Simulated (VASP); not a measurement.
Here is a VASP 6.6.1 calculation.

The input INCAR:

```
PREC = Accurate ; ENCUT = 520
EDIFF = 1E-6 ; ISMEAR = 0
SIGMA = 0.05 ; LREAL = Auto
LASPH = True ; NELM = 150
ALGO = Normal ; ISIF = 2
LWAVE = False ; LCHARG = False
ISPIN = 2 ; MAGMOM = 3 0 0 0 0 0 0 0 0 0 0 0 0 0 0 0
LORBIT = 11 ; LMAXMIX = 4
LDAU = True ; LDAUTYPE = 2
LDAUL = 2 -1 ; LDAUU = 3 0
LDAUJ = 0 0 ; LDAUPRINT = 1
GGA = PS ; NBANDS = 128
```

KPOINTS

```
Automatic mesh
0
Gamma
  3 3 3
```

Contents of POSCAR:

```
Ge15Au
1.0
    0.0000000000      5.6575400000      5.6575400000
    5.6575400000      0.0000000000      5.6575400000
    5.6575400000      5.6575400000      0.0000000000
Au Ge
1 15
Direct
    0.0000000000      0.0000000000      0.0000000000
   -0.0003235783     -0.0003235783      0.5003235783
   -0.0003235783      0.5003235783     -0.0003235783
   -0.0003235783      0.5003235783      0.5003235783
    0.5003235783     -0.0003235783     -0.0003235783
    0.5003235783     -0.0003235783      0.5003235783
    0.5003235783      0.5003235783     -0.0003235783
    0.5000000000      0.5000000000      0.5000000000
    0.1260151289      0.1260151289      0.1260151289
    0.1260151289      0.1260151289      0.6219546133
    0.1260151289      0.6219546133      0.1260151289
    0.1253411579      0.6248862807      0.6248862807
    0.6219546133      0.1260151289      0.1260151289
    0.6248862807      0.1253411579      0.6248862807
    0.6248862807      0.6248862807      0.1253411579
    0.6248862807      0.6248862807      0.6248862807
```

Potentials or basis: VASP PAW PBE potentials, release 64 (Au, Ge_d).

Command:

```sh
$ cat potpaw_PBE.64/Au/POTCAR potpaw_PBE.64/Ge_d/POTCAR > POTCAR
$ mpirun -np 1 vasp_std > vasp.out
```

Problem. Estimate the net moment.

Solution. 0.00 μB per cell.

Problem. Estimate the largest force.

Solution. 0.152 eV/Å.

Problem. Estimate the pressure.

Solution. 1.0 GPa.

Forces on the atoms (eV/Å):
```
Au   0.000  0.000  0.000
Ge   0.000  0.000  0.009
Ge   0.000  0.009  0.000
Ge  -0.009  0.000  0.000
Ge   0.009  0.000  0.000
Ge   0.000 -0.009  0.000
Ge   0.000  0.000 -0.009
Ge   0.000  0.000  0.000
Ge  -0.088 -0.088 -0.088
Ge   0.088  0.088 -0.088
Ge   0.088 -0.088  0.088
Ge  -0.003  0.003  0.003
Ge  -0.088  0.088  0.088
Ge   0.003 -0.003  0.003
Ge   0.003  0.003 -0.003
Ge  -0.003 -0.003 -0.003
```

Caveat: the PAW data sets were made with another functional, which shifts forces and pressure a little; the U is typed as a test and isn't derived for this compound.

Timing: a run of the PBEsol+U single point behind this (16 atoms in its input) took 12 min of wall time on one MPI rank of Intel Xeon 8481C. The host was shared, so the time is rough.
